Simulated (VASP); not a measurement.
# Ru (P6_3/mmc) in VASP: further runs

Aim: see how the results for Ru move with the level of theory and the settings. Levels: LDA, RPBE, PBEsol, PBE. Tasks: single point.

Everything below comes from runs of VASP 6.6.1. Logs are shortened: lines on timing, memory, paths and dates and some standing lists are left out, and cuts for length are marked.

### Step 1. The cell of the first run

Symmetry: P6_3/mmc, No. 194, hexagonal system. The conventional cell has a = 2.706 Å, b = 2.706 Å, c = 4.282 Å, α = 90.00°, β = 90.00°, γ = 120.00°. Within 3.5 Å of Ru (site symmetry -6m2) lie 12 Ru at 2.65 to 2.71 Å.

### Step 2. Single point, LDA

Contents of INCAR:

```
SYSTEM = Ru
PREC = Accurate
ENCUT = 520
EDIFF = 1E-6
ISMEAR = 1
SIGMA = 0.05
LREAL = .FALSE.
LASPH = .TRUE.
NELM = 100
ALGO = Normal
ISIF = 2
LWAVE = .FALSE.
LCHARG = .TRUE.
GGA = CA
LELF = .TRUE.
LVHAR = .TRUE.
NBANDS = 21
ISYM = 0
```

Contents of KPOINTS:

```
Automatic mesh
0
Gamma
  12 12 7
  0.5 0.5 0
```

Contents of POSCAR:

```
Ru
1.0
    2.7058000000      0.0000000000      0.0000000000
   -1.3529000000      2.3432915400      0.0000000000
    0.0000000000      0.0000000000      4.2819000000
Ru
2
Direct
    0.3333333333      0.6666666667      0.2500000000
    0.6666666667      0.3333333333      0.7500000000
```

Potentials or basis: VASP PAW LDA potentials, release 64 (Ru_pv).

Launch:

```console
$ cat potpaw_LDA.64/Ru_pv/POTCAR > POTCAR
$ mpirun -np 1 vasp_std > vasp.out
```

OUTCAR:

```text
SYSTEM = Ru
   PREC = Accurate
   ENCUT = 520
   EDIFF = 1E-6
   ISMEAR = 1
   LREAL = .FALSE.
   LASPH = .TRUE.
   NELM = 100
   ISIF = 2
   GGA = CA
   ISYM = 0

 ion  position               nearest neighbor table
   1  0.333  0.667  0.250-   2 2.65   2 2.65   2 2.65   2 2.65   2 2.65   2 2.65
   2  0.667  0.333  0.750-   1 2.65   1 2.65   1 2.65   1 2.65   1 2.65   1 2.65

IMPORTANT INFORMATION: All symmetrisations will be switched off!
NOSYMM: (Re-)initialisation of all symmetry stuff for point group C_1.

----------------------------------------------------------------------------------------

                                     Primitive cell

  volume of cell :      27.1493

  direct lattice vectors                    reciprocal lattice vectors
     2.705800000  0.000000000  0.000000000     0.369576465  0.213375072  0.000000000
    -1.352900000  2.343291540  0.000000000     0.000000000  0.426750143  0.000000000
     0.000000000  0.000000000  4.281900000     0.000000000  0.000000000  0.233541185

  length of vectors
     2.705800000  2.705800002  4.281900000     0.426750143  0.426750143  0.233541185

  position of ions in fractional coordinates (direct lattice)
     0.333333333  0.666666667  0.250000000
     0.666666667  0.333333333  0.750000000

  ion indices of the primitive-cell ions
   primitive index   ion index
                 1           1
                 2           2

----------------------------------------------------------------------------------------

 KPOINTS: Automatic mesh

Automatic generation of k-mesh.
 Grid dimensions read from file:
 generate k-points for:   12   12    7

 Generating k-lattice:

  Cartesian coordinates                     Fractional coordinates (reciprocal lattice)
     0.030798039  0.017781256  0.000000000     0.083333333  0.000000000  0.000000000
     0.000000000  0.035562512  0.000000000     0.000000000  0.083333333  0.000000000
     0.000000000  0.000000000  0.033363026     0.000000000  0.000000000  0.142857143

  Length of vectors
     0.035562512  0.035562512  0.033363026

  Shift w.r.t. Gamma in fractional coordinates (k-lattice)
     0.500000000  0.500000000  0.000000000

 Subroutine IBZKPT returns following result:
 ===========================================

 Found   1512 irreducible k-points:

 Following reciprocal coordinates:
            Coordinates               Weight
  0.041667  0.041667  0.000000      2.000000
 -0.041667  0.083333  0.000000      2.000000
 -0.083333  0.041667  0.000000      2.000000
  0.125000  0.041667  0.000000      2.000000
 -0.041667  0.166667  0.000000      2.000000
 -0.166667  0.125000  0.000000      2.000000
[... 16 lines left out ...]
 -0.041667  0.416667  0.000000      2.000000
 -0.416667  0.375000  0.000000      2.000000
 [... further k-points ...]
   k-points           NKPTS =   1512   k-points in BZ     NKDIM =   1512   number of bands    NBANDS=     21
   number of dos      NEDOS =    301   number of ions     NIONS =      2
   total plane-waves  NPLWV =  12800
   dimension x,y,z NGX =    20 NGY =   20 NGZ =   32
   dimension x,y,z NGXF=    40 NGYF=   40 NGZF=   64
   ions per type =               2
   NGX,Y,Z   is equivalent  to a cutoff of  12.29, 12.29, 12.42 a.u.
   NGXF,Y,Z  is equivalent  to a cutoff of  24.58, 24.58, 24.85 a.u.
 SYSTEM =  Ru
   PREC   = accura    normal or accurate (medium, high low for compatibility)
   ISTART =      0    job   : 0-new  1-cont  2-samecut
   ICHARG =      2    charge: 1-file 2-atom 10-const
   ISPIN  =      1    spin polarized calculation?
   LNONCOLLINEAR =      F non collinear calculations
   LSORBIT =      F    spin-orbit coupling
   LASPH  =      T    aspherical Exc in radial PAW
   ENCUT  =  520.0 eV  38.22 Ry    6.18 a.u.   5.03  5.03  7.96*2*pi/ulx,y,z
   NELM   =    100;   NELMIN=  2; NELMDL= -5     # of ELM steps
   EDIFF  = 0.1E-05   stopping-criterion for ELM
   LREAL  =      F    real-space projection
   EDIFFG = 0.1E-04   stopping-criterion for IOM
   NSW    =      0    number of steps for IOM
   IBRION =     -1    ionic relax: 0-MD 1-quasi-New 2-CG
   NFREE  =      0    steps in history (QN), initial steepest desc. (CG)
   ISIF   =      2    stress and relaxation
   ISYM   =      0    0-nonsym 1-usesym 2-fastsym
   POTIM  = 0.5000    time-step for ionic-motion
   TEBEG  =    0.0;   TEEND  =   0.0 temperature during run
   PSTRESS=    0.0 pullay stress
   NELECT =      28.0000    total number of electrons
   NUPDOWN=      -1.0000    fix difference up-down
   EMIN   =  10.00;   EMAX   =-10.00  energy-range for DOS
   EFERMI =   0.00;   METHOD = LEGACY
   ISMEAR =     1;   SIGMA  =   0.05  broadening in eV -4-tet -1-fermi 0-gaus
   EFERMI_NEDOS =   21; number of points for ismear=-14 and -15
   IALGO  =     38    algorithm
   IMIX   =      4    mixing-type and parameters
     AMIX     =   0.40;   BMIX     =  1.00
     AMIX_MAG =   1.60;   BMIX_MAG =  1.00
  volume/ion in A,a.u.               =      13.57        91.61
  Fermi-wavevector in a.u.,A,eV,Ry     =   1.654022  3.125649 37.222674  2.735789
  Thomas-Fermi vector in A             =   2.742361
   LORBIT       =      0    0 simple, 1 ext, 2 COOP (PROOUT), +10 PAW based schemes
   GGA     = CA    functional components
   LHFCALC =     F    Hartree Fock is set to
   AEXX    =    0.0000 exact exchange contribution
   IVDW    =     0    specifies the selected vdW correction
   LEPSILON=     F    determine dielectric tensor
   LRPA    =     F    only Hartree local field effects (RPA)
 non-spin polarized calculation
 Methfessel and Paxton  Order N= 1 SIGMA  =   0.05
  energy-cutoff  :      520.00
  volume of cell :       27.15
 maximum number of plane-waves:       748
   NGX =  9   NGY =  9   NGZ = 15

 number of electron      28.0000008 magnetization

 Free energy of the ion-electron system (eV)
  ---------------------------------------------------
  ext. energy  EPLUGINS =         0.00000000
  ---------------------------------------------------
  free energy    TOTEN  =       -21.34570585 eV

  energy without entropy =      -21.34523887  energy(sigma->0) =      -21.34555019

 E-fermi :  12.7097     XC(G=0): -14.3825

 val. band max:       12.7094301270   @ k =   0.3750  -0.4167  -0.4286
 cond. band min:      12.7119817779   @ k =   0.3750  -0.0833   0.0000
 fundamental gap:      0.0025516509
 Fermi energy:        12.7097268976

 k-point     1 :       0.0417    0.0417    0.0000
  band No.  band energies     occupation
      1     -30.7487      2.00000
      2     -29.8543      2.00000
      3     -29.8308      2.00000
      4     -29.6831      2.00000
      5     -29.6496      2.00000
      6     -29.6115      2.00000
[... 13 lines left out ...]
     20      22.6691      0.00000
     21      22.9616      0.00000

 k-point     2 :      -0.0417    0.0833    0.0000
  band No.  band energies     occupation
      1     -30.7487      2.00000
      2     -29.8543      2.00000
      3     -29.8308      2.00000
      4     -29.6831      2.00000
      5     -29.6496      2.00000
      6     -29.6115      2.00000
[... 13 lines left out ...]
     20      22.6691      0.00000
     21      22.9616      0.00000

 k-point     3 :      -0.0833    0.0417    0.0000
  band No.  band energies     occupation
      1     -30.7487      2.00000
      2     -29.8543      2.00000
      3     -29.8308      2.00000
      4     -29.6831      2.00000
      5     -29.6496      2.00000
      6     -29.6115      2.00000
[... 13 lines left out ...]
     20      22.6691      0.00000
     21      22.9616      0.00000

 k-point     4 :       0.1250    0.0417    0.0000
  band No.  band energies     occupation
      1     -30.6907      2.00000
      2     -29.9697      2.00000
      3     -29.8807      2.00000
      4     -29.7954      2.00000
      5     -29.6695      2.00000
      6     -29.6395      2.00000
[... 13 lines left out ...]
     20      22.6690      0.00000
     21      22.8654      0.00000

 k-point     5 :      -0.0417    0.1667    0.0000
  band No.  band energies     occupation
      1     -30.6907      2.00000
      2     -29.9697      2.00000
      3     -29.8807      2.00000
      4     -29.7954      2.00000
      5     -29.6695      2.00000
      6     -29.6395      2.00000
[... 13 lines left out ...]
     20      22.6690      0.00000
     21      22.8654      0.00000

 k-point     6 :      -0.1667    0.1250    0.0000
  band No.  band energies     occupation
      1     -30.6907      2.00000
      2     -29.9697      2.00000
      3     -29.8807      2.00000
      4     -29.7954      2.00000
      5     -29.6695      2.00000
      6     -29.6395      2.00000
[... 13 lines left out ...]
     20      22.6690      0.00000
     21      22.8654      0.00000

 k-point     7 :      -0.1250    0.1667    0.0000
  band No.  band energies     occupation
      1     -30.6907      2.00000
      2     -29.9697      2.00000
      3     -29.8807      2.00000
      4     -29.7954      2.00000
      5     -29.6695      2.00000
      6     -29.6395      2.00000
[... 13 lines left out ...]
     20      22.6690      0.00000
     21      22.8654      0.00000
[... 291 lines left out ...]
      1     -30.4747      2.00000
      2     -30.3417      2.00000
      3     -30.1722      2.00000
      4     -29.9842      2.00000
      5     -29.7606      2.00000
      6     -29.7326      2.00000
[... 13 lines left out ...]
     20      22.6687      0.00000
     21      22.6875      0.00000

 k-point    21 :       0.3333   -0.0417    0.0000
  band No.  band energies     occupation
      1     -30.4747      2.00000
      2     -30.3417      2.00000
      3     -30.1722      2.00000
      4     -29.9842      2.00000
      5     -29.7606      2.00000
      6     -29.7326      2.00000
[... 13 lines left out ...]
     20      22.6687      0.00000
     21      22.6875      0.00000

 k-point    22 :       0.3750    0.0417    0.0000
  band No.  band energies     occupation
      1     -30.4960      2.00000
      2     -30.3539      2.00000
      3     -30.3105      2.00000
      4     -30.0347      2.00000
      5     -29.8417      2.00000
      6     -29.7599      2.00000
[... 13 lines left out ...]
     20      22.6687      0.00000
     21      23.3661      0.00000

 k-point    23 :      -0.0417    0.4167    0.0000
  band No.  band energies     occupation
      1     -30.4960      2.00000
      2     -30.3539      2.00000
      3     -30.3105      2.00000
      4     -30.0347      2.00000
      5     -29.8417      2.00000
      6     -29.7599      2.00000
[... 13 lines left out ...]
     20      22.6687      0.00000
     21      23.3661      0.00000

 k-point    24 :      -0.4167    0.3750    0.0000
  band No.  band energies     occupation
      1     -30.4960      2.00000
      2     -30.3539      2.00000
      3     -30.3105      2.00000
      4     -30.0347      2.00000
      5     -29.8417      2.00000
      6     -29.7599      2.00000
[... 13 lines left out ...]
     20      22.6687      0.00000
     21      23.3661      0.00000

 [... further k-points ...]

------------------------ aborting loop because EDIFF is reached ----------------------------------------

  FORCE on cell =-STRESS in cart. coord.  units (eV):
  Direction    XX          YY          ZZ          XY          YZ          ZX
  --------------------------------------------------------------------------------------
  -------------------------------------------------------------------------------------
  Total       -1.8254596     -1.8255794     -2.1660266     -0.0000388      0.0000028      0.0000421
  in kB     -107.7269245   -107.7339980   -127.8250077     -0.0022907      0.0001668      0.0024870
  external PRESSURE =    -114.4286434 kB  Pullay stress =       0.0000000 kB

 VOLUME and BASIS-vectors are now :
 -----------------------------------------------------------------------------
  energy-cutoff  :      520.00
  volume of cell :       27.15
      direct lattice vectors                 reciprocal lattice vectors
     2.705800000  0.000000000  0.000000000     0.369576465  0.213375072  0.000000000
    -1.352900000  2.343291540  0.000000000     0.000000000  0.426750143  0.000000000
     0.000000000  0.000000000  4.281900000     0.000000000  0.000000000  0.233541185

 POSITION                                       TOTAL-FORCE (eV/Angst)
 -----------------------------------------------------------------------------------
     -0.00000      1.56219      1.07048         0.000000     -0.000001     -0.000000
      1.35290      0.78110      3.21143        -0.000000      0.000001      0.000000
 -----------------------------------------------------------------------------------
    total drift:                                0.000000      0.000000      0.000000

  FREE ENERGIE OF THE ION-ELECTRON SYSTEM (eV)
  ---------------------------------------------------
  free  energy   TOTEN  =       -21.3457058514 eV

  energy  without entropy=      -21.3452388696  energy(sigma->0) =      -21.34555019
```

Wall time 3.6 min (1 thread of Intel Xeon 6975P-C (Granite Rapids), shared host); peak memory 0.69 GiB.

What came out:

```yaml
Free_energy: -21.3457 eV
Pressure: -11.4 GPa
Band_gap_on_the_k_mesh: zero (bands 14 and 15 overlap by 3.07 eV)
```

Caveat: the cell stands under tension.

### Step 3. Single point, RPBE

Contents of INCAR:

```
SYSTEM = Ru
ALGO = Normal
EDIFF = 1E-6
ENCUT = 520
GGA = RP
ISIF = 2
ISMEAR = 1
ISYM = 0
LASPH = .True.
LCHARG = .False.
LREAL = .False.
LWAVE = .False.
NBANDS = 21
NELM = 100
PREC = Accurate
SIGMA = 0.05
```

KPOINTS is that of step 2.

POSCAR is that of step 2.

Potentials or basis: VASP PAW PBE potentials, release 64 (Ru_pv).

Launch:

```console
$ cat potpaw_PBE.64/Ru_pv/POTCAR > POTCAR
$ mpirun -np 1 vasp_std > vasp.out
```

Run time: 3.7 min. Hardware: 1 thread of Intel Xeon 6975P-C (Granite Rapids), shared host; peak memory 0.7 GiB.

It converged, with:

```yaml
Free_energy: -17.1423 eV
Pressure: 8.9 GPa
Band_gap_on_the_k_mesh: zero (bands 14 and 15 overlap by 3.04 eV)
```

Stress tensor (GPa, compression positive):
```
9.29 0.00 0.00
0.00 9.29 0.00
0.00 0.00 8.15
```

Levels at points of the mesh, in eV from the Fermi level:
```
           k point  band 12  band 13  band 14  band 15  band 16  band 17
(0.04, 0.04, 0.00)    -2.01    -1.78    -1.57    -1.56    -0.17     1.23
```

Caveat: the cell stands under pressure; the PAW data sets were made with another functional, which shifts forces and pressure a little.

### Step 4. Single point, PBEsol

Contents of INCAR:

```
ALGO = Normal
EDIFF = 1E-6
ENCUT = 520
GGA = PS
ISIF = 2
ISMEAR = 1
ISYM = 0
LASPH = True
LCHARG = False
LREAL = False
LWAVE = False
NBANDS = 21
NELM = 100
PREC = Accurate
SIGMA = 0.05
```

KPOINTS is that of step 3.

POSCAR is that of step 3.

Launch:

```console
$ cat potpaw_PBE.64/Ru_pv/POTCAR > POTCAR
$ mpirun -np 1 vasp_std > vasp.out
```

Run time: 3.7 min. Hardware: 1 thread of Intel Xeon 6975P-C (Granite Rapids), shared host; peak memory 0.7 GiB.

It converged, with:

* Free energy: -20.3203 eV
* Pressure: -6.4 GPa
* Band gap on the k mesh: zero (bands 14 and 15 overlap by 3.06 eV)

Stress tensor (GPa, compression positive):
```
-5.82  0.00  0.00
 0.00 -5.82  0.00
 0.00  0.00 -7.48
```

Levels at points of the mesh, in eV from the Fermi level:
| k point | band 10 | band 11 | band 12 | band 13 | band 14 | band 15 | band 16 | band 17 | band 18 | band 19 |
| --- | --- | --- | --- | --- | --- | --- | --- | --- | --- | --- |
| (0.04, 0.04, 0.00) | -2.46 | -2.14 | -2.02 | -1.78 | -1.57 | -1.56 | -0.19 | 1.25 | 2.87 | 10.14 |

Caveat: the cell stands under tension; the PAW data sets were made with another functional, which shifts forces and pressure a little.

### Step 5. Single point, PBE

Contents of INCAR:

```
ALGO     = Normal         # electronic algorithm
EDIFF    = 1E-6           # SCF threshold, eV
ENCUT    = 520            # plane-wave cutoff, eV
GGA      = PE             # functional
ISIF     = 2              # what is computed and relaxed
ISMEAR   = 1              # smearing method
ISYM     = 0            
LASPH    = T              # aspherical terms in the spheres
LCHARG   = T              # write CHGCAR
LELF     = T              # ELF
LREAL    = F              # projectors in reciprocal space
LVHAR    = T            
LWAVE    = F              # write WAVECAR
NBANDS   = 21             # bands
NELM     = 80             # most SCF steps
PREC     = Accurate       # precision mode
SIGMA    = 0.05           # smearing width, eV
```

KPOINTS is that of step 4.

POSCAR is that of step 4.

Launch:

```console
$ cat potpaw_PBE.64/Ru_pv/POTCAR > POTCAR
$ mpirun -np 1 vasp_std > vasp.out
```

Run time: 3.9 min. Hardware: 1 thread of Intel Xeon 6975P-C (Granite Rapids), shared host; peak memory 0.7 GiB.

Results (log left out):

| Quantity | Value |
| --- | --- |
| Free energy | -18.4514 eV |
| Pressure | 4.4 GPa |
| Band gap on the k mesh | zero (bands 14 and 15 overlap by 3.04 eV) |

Stress tensor (GPa, compression positive):
```
4.86 0.00 0.00
0.00 4.86 0.00
0.00 0.00 3.54
```

Levels at points of the mesh, in eV from the Fermi level:
```tsv
k point	band 11	band 12	band 13	band 14	band 15	band 16	band 17	band 18
(0.04, 0.04, 0.00)	-2.14	-2.02	-1.78	-1.57	-1.56	-0.17	1.24	2.89
```

Caveat: the cell stands under pressure.

### Step 6. Overview

| level | potentials or basis | gap on the mesh (eV) | pressure (GPa) |
| --- | --- | --- | --- |
| LDA | VASP PAW LDA potentials, release 64 (Ru_pv) | none | -11.4 |
| RPBE | VASP PAW PBE potentials, release 64 (Ru_pv) | none | 8.9 |
| PBEsol | VASP PAW PBE potentials, release 64 (Ru_pv) | none | -6.4 |
| PBE | VASP PAW PBE potentials, release 64 (Ru_pv) | none | 4.4 |

Alike in all rows: task single point; no spin polarisation; cell as given; k mesh 12 × 12 × 7, shifted; cutoff (eV) 520; smearing methfessel-paxton 0.05 eV.

Caveats: the cell stands under tension (at least some runs); the cell stands under pressure (at least some runs); the PAW data sets were made with another functional, which shifts forces and pressure a little (at least some runs).

Total energies depend on the potentials used, so only differences within one code and one set of settings carry meaning.
